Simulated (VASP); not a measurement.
# AgCl (P1) in VASP: a series of runs, part 2 of 2

VASP 6.6.1. The steps go on from the part before.

### Step 3. Single point, PBEsol (one atom moved)

INCAR reads:

```
ALGO = Normal ; EDIFF = 1E-7
ENCUT = 520 ; GGA = PS
ISIF = 2 ; ISMEAR = 0
LASPH = T ; LCHARG = F
LREAL = F ; LWAVE = F
NBANDS = 16 ; NELM = 80
PREC = Accurate ; SIGMA = 0.02
```

KPOINTS reads:

```
k-points
0
Gamma
  8 8 8
```

POSCAR reads:

```
AgCl
1.0
    0.0000000000      2.7731500000      2.7731500000
    2.7731500000      0.0000000000      2.7731500000
    2.7731500000      2.7731500000      0.0000000000
Ag Cl
1 1
Direct
    0.4916665164      0.4593566882      0.5228873303
    0.0000000000      0.0000000000      0.0000000000
```

Potentials or basis: VASP PAW PBE potentials, release 64 (Ag, Cl).

The run is started by

```sh
> cat potpaw_PBE.64/Ag/POTCAR potpaw_PBE.64/Cl/POTCAR > POTCAR
> mpirun -np 1 vasp_std > vasp.out
```

OUTCAR:

```text
EDIFF = 1E-7
   ENCUT = 520
   GGA = PS
   ISIF = 2
   ISMEAR = 0
   LASPH = T
   LREAL = F
   NELM = 80
   PREC = Accurate

 ion  position               nearest neighbor table
   1  0.492  0.459  0.523-   2 2.64   2 2.73   2 2.74   2 2.82   2 2.83   2 2.91
   2  0.000  0.000  0.000-   1 2.64   1 2.73   1 2.74   1 2.82   1 2.83   1 2.91

  LATTYP: Found a face centered cubic cell.
 ALAT       =     5.5463000000

  Lattice vectors:

 A1 = (   0.0000000000,   2.7731500000,   2.7731500000)
 A2 = (   2.7731500000,   0.0000000000,   2.7731500000)
 A3 = (   2.7731500000,   2.7731500000,   0.0000000000)

Analysis of symmetry for initial positions (statically):
=====================================================================
 Subroutine PRICEL returns:
 Original cell was already a primitive cell.

 Routine SETGRP: Setting up the symmetry group for a
 face centered cubic supercell.

 Subroutine GETGRP returns: Found  1 space group operations
 (whereof  1 operations were pure point group operations)
 out of a pool of 48 trial point group operations.

The static configuration has the point symmetry C_1 .

Analysis of symmetry for dynamics (positions and initial velocities):
[... 160 lines left out ...]
 E-fermi :   3.8365     XC(G=0): -10.2114

 val. band max:        3.7277302541   @ k =   0.0000   0.5000   0.0000
 cond. band min:       4.4518070900   @ k =   0.0000   0.0000   0.0000
 fundamental gap:      0.7240768360
 Fermi energy:         3.8364796346

 k-point     1 :       0.0000    0.0000    0.0000
  band No.  band energies     occupation
      1     -11.4427      2.00000
      2       0.7826      2.00000
      3       0.9520      2.00000
      4       0.9725      2.00000
      5       1.2344      2.00000
      6       1.2621      2.00000
[... 433 lines left out ...]
      3       0.2504      2.00000
      4       0.4124      2.00000
      5       1.2412      2.00000
      6       1.4241      2.00000
[... 8 lines left out ...]
     15      17.1003      0.00000
     16      17.5861      0.00000

 [... further k-points ...]

------------------------ aborting loop because EDIFF is reached ----------------------------------------

  FORCE on cell =-STRESS in cart. coord.  units (eV):
  Direction    XX          YY          ZZ          XY          YZ          ZX
  --------------------------------------------------------------------------------------
  -------------------------------------------------------------------------------------
  Total       -0.6923482     -0.7012701     -0.5043825      0.0063340      0.0188802     -0.0230796
  in kB      -26.0066878    -26.3418229    -18.9461300      0.2379253      0.7091983     -0.8669386
  external PRESSURE =     -23.7648802 kB  Pullay stress =       0.0000000 kB

 VOLUME and BASIS-vectors are now :
 -----------------------------------------------------------------------------
  energy-cutoff  :      520.00
  volume of cell :       42.65
      direct lattice vectors                 reciprocal lattice vectors
     0.000000000  2.773150000  2.773150000    -0.180300380  0.180300380  0.180300380
     2.773150000  0.000000000  2.773150000     0.180300380 -0.180300380  0.180300380
     2.773150000  2.773150000  0.000000000     0.180300380  0.180300380 -0.180300380

 POSITION                                       TOTAL-FORCE (eV/Angst)
 -----------------------------------------------------------------------------------
      2.72391      2.81351      2.63733         0.035876     -0.029023      0.125769
      0.00000      0.00000      0.00000        -0.035876      0.029023     -0.125769
 -----------------------------------------------------------------------------------
    total drift:                                0.000044     -0.000019      0.000089

  FREE ENERGIE OF THE ION-ELECTRON SYSTEM (eV)
  ---------------------------------------------------
  free  energy   TOTEN  =        -6.0318762951 eV

  energy  without entropy=       -6.0318762951  energy(sigma->0) =       -6.03187630
```

OSZICAR:

```text
N       E                     dE             d eps       ncg     rms          rms(c)
DAV:   1     0.906926824239E+02    0.90693E+02   -0.85607E+03  8320   0.102E+03
DAV:   2    -0.317617386746E+01   -0.93869E+02   -0.85971E+02 10512   0.215E+02
DAV:   3    -0.618357305274E+01   -0.30074E+01   -0.29996E+01 10480   0.395E+01
DAV:   4    -0.619823574433E+01   -0.14663E-01   -0.14661E-01 10528   0.318E+00
DAV:   5    -0.619839405382E+01   -0.15831E-03   -0.15831E-03 10416   0.329E-01    0.653E+00
DAV:   6    -0.603621794529E+01    0.16218E+00   -0.28584E-01 10976   0.713E+00    0.426E+00
DAV:   7    -0.603335548209E+01    0.28625E-02   -0.70736E-02  9752   0.175E+00    0.197E+00
DAV:   8    -0.603188236502E+01    0.14731E-02   -0.41897E-03 10096   0.662E-01    0.309E-01
DAV:   9    -0.603184460551E+01    0.37760E-04   -0.40331E-04 10648   0.273E-01    0.522E-02
DAV:  10    -0.603187384335E+01   -0.29238E-04   -0.55290E-05 10248   0.640E-02    0.121E-02
DAV:  11    -0.603187634038E+01   -0.24970E-05   -0.18736E-06 11080   0.104E-02    0.207E-03
DAV:  12    -0.603187629510E+01    0.45285E-07   -0.14553E-07  7888   0.246E-03
   1 F= -.60318763E+01 E0= -.60318763E+01  d E =-.318280E-17
```

Run time: 3.1 min. Hardware: 1 thread of Intel Xeon Platinum 8259CL at 2.50GHz (Skylake/Cascade Lake), shared host; peak memory 0.3 GiB.

What came out:

```yaml
Free_energy: -6.0319 eV
Pressure: -2.4 GPa
Largest_force: 0.134 eV/Å
Band_gap_on_the_k_mesh: 0.72 eV (least direct gap 2.59 eV)
```

Forces in eV/Å, atoms in the order of the input:
```
Ag   0.036 -0.029  0.126
Cl  -0.036  0.029 -0.126
```

Caveat: the cell differs from its parent crystal (one atom moved); semilocal functionals underestimate gaps, and a narrow one can read as zero; the PAW data sets were made with another functional, which shifts forces and pressure a little.
